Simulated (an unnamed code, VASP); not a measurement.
One calculation of ScAl2, two programs

The input INCAR:

```
PREC = Accurate
ENCUT = 520
EDIFF = 1E-7
ISMEAR = -5
SIGMA = 0.1
LREAL = F
LASPH = T
NELM = 80
ALGO = Normal
ISIF = 2
LWAVE = F
LCHARG = F
GGA = PS
NBANDS = 26
```

The input KPOINTS:

```
regular mesh
0
Gamma
  8 8 8
```

POSCAR

```
ScAl2
1.0
    0.0000000000      3.7776526849      3.7776526849
    3.7776526849      0.0000000000      3.7776526849
    3.7776526849      3.7776526849      0.0000000000
Sc Al
2 4
Direct
    0.5000000000      0.5000000000      0.5000000000
    0.7500000000      0.7500000000      0.7500000000
    0.1250000000      0.1250000000      0.1250000000
    0.6250000000      0.1250000000      0.1250000000
    0.1250000000      0.6250000000      0.1250000000
    0.1250000000      0.1250000000      0.6250000000
```

Input for the unnamed code:

```yaml
crystal:
  lattice:
    - [0.0, 3.7776526849, 3.7776526849]
    - [3.7776526849, 0.0, 3.7776526849]
    - [3.7776526849, 3.7776526849, 0.0]
  atoms:
    - { symbol: Sc, position: [0.5, 0.5, 0.5] }
    - { symbol: Sc, position: [0.75, 0.75, 0.75] }
    - { symbol: Al, position: [0.125, 0.125, 0.125] }
    - { symbol: Al, position: [0.625, 0.125, 0.125] }
    - { symbol: Al, position: [0.125, 0.625, 0.125] }
    - { symbol: Al, position: [0.125, 0.125, 0.625] }
basis:
  ecutwfc: 420
kpoints:
  mp_grid: { grid: [8, 8, 8] }
hamiltonian:
  xc: pbesol
scf:
  occupations: { method: tetrahedron }
output:
  forces: true
  stress: true
  eigenvalues: true
```

Alike in both runs: task single point; functional PBEsol; k mesh 8 × 8 × 8; occupations tetrahedron; no spin polarisation.

|  | VASP | unnamed code |
| --- | --- | --- |
| version | VASP 6.6.1 | unnamed code |
| potentials or method | VASP PAW PBE potentials, release 64 (Sc_sv, Al) | scalar-relativistic, plane waves, PAW |
| plane-wave cutoff (eV) | 520 | 420 |
| valence electrons in the cell | 34 | 34 |

VASP gave:

* gap on the k mesh at the Fermi level (eV): none
* pressure (GPa): -0.9

Question: Estimate the unnamed code's values.

Answer: gap on the k mesh at the Fermi level (eV): none; pressure (GPa): -1.1.

VASP's potentials were made for PBE, not for PBEsol. A gap of «none» marks a metal or a gap that the smearing closes. The functional is the same, so the differences come from potentials, cutoffs and numerics. The unnamed code's warnings: band table not solved further, tetrahedron derivatives may miss energy slope.

Run times:

|  | unnamed code | VASP |
| --- | --- | --- |
| wall time | 8.6 s | not given |
| run on | 1 thread | 1 core |
| processor | Intel Xeon at 2.5 GHz (Skylake/Cascade Lake) | Intel Xeon 6975P-C (Granite Rapids) |
| launch command | `dft run input.yaml --threads 1 --pin off --max-ram 2560MiB --backend cpu --events-out ev --progress --plain --runs-dir out` | `mpirun -np 1 vasp_std > vasp.out` |

Each run was timed once on a host shared with other jobs, which can slow it. A run may also have computed things that aren't shown. The unnamed code was a development build. These times show the scale of the cost.
